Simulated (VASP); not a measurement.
A run of VASP 6.6.1:

File INCAR:

```
  PREC = Accurate
  ENCUT = 520
  EDIFF = 1E-7
  ISMEAR = 0
  SIGMA = 0.05
  LREAL = False
  LASPH = True
  NELM = 120
  ALGO = Normal
  ISIF = 2
  LWAVE = False
  LCHARG = False
  GGA = PE
  IBRION = 2
  NSW = 80
  EDIFFG = -0.02
  NELECT = 56.0
  GGA_COMPAT = False
  NELMIN = 4
  KPAR = 4
```

The input KPOINTS:

```
Automatic mesh
0
Gamma
  6 6 6
```

POSCAR

```
B8N7
1.0
   -1.2772900481      2.2123312592     -4.2245145362
   -1.2772900481      2.2123312592      4.2245145362
    5.1091601921      0.0000000001      0.0000000000
B N
8 7
Direct
    0.6667637393      0.6665695940      0.3333333333
    0.1667637393      0.1665695940      0.3333333333
    0.6667637393      0.6665695940      0.8333333333
    0.1667637393      0.1665695940      0.8333333333
    0.0834304060      0.5832362607      0.1666666667
    0.5834304060      0.0832362607      0.1666666667
    0.0834304060      0.5832362607      0.6666666667
    0.5834304060      0.0832362607      0.6666666667
    0.1040695940      0.7292637393      0.3333333333
    0.8540695940      0.4792637393      0.8333333333
    0.3540695940      0.9792637393      0.8333333333
    0.2707362607      0.3959304060      0.1666666667
    0.7707362607      0.8959304060      0.1666666667
    0.2707362607      0.3959304060      0.6666666667
    0.7707362607      0.8959304060      0.6666666667
```

Potentials or basis: VASP PAW PBE potentials, release 64 (B, N).

Launch:

```bash
$ cat potpaw_PBE.64/B/POTCAR potpaw_PBE.64/N/POTCAR > POTCAR
$ mpirun -np 4 vasp_std > vasp.out
```

Hardware: 4 MPI ranks on AMD EPYC 7R13 Processor (Zen 3) (shared host).

Question: Estimate the wall time of this run.

Answer: Wall time 62 min on 4 MPI ranks on AMD EPYC 7R13 Processor (Zen 3), on a shared host, peak memory 0.33 GiB a rank. Counts: scf iterations 714, k points 68, ion steps 75.
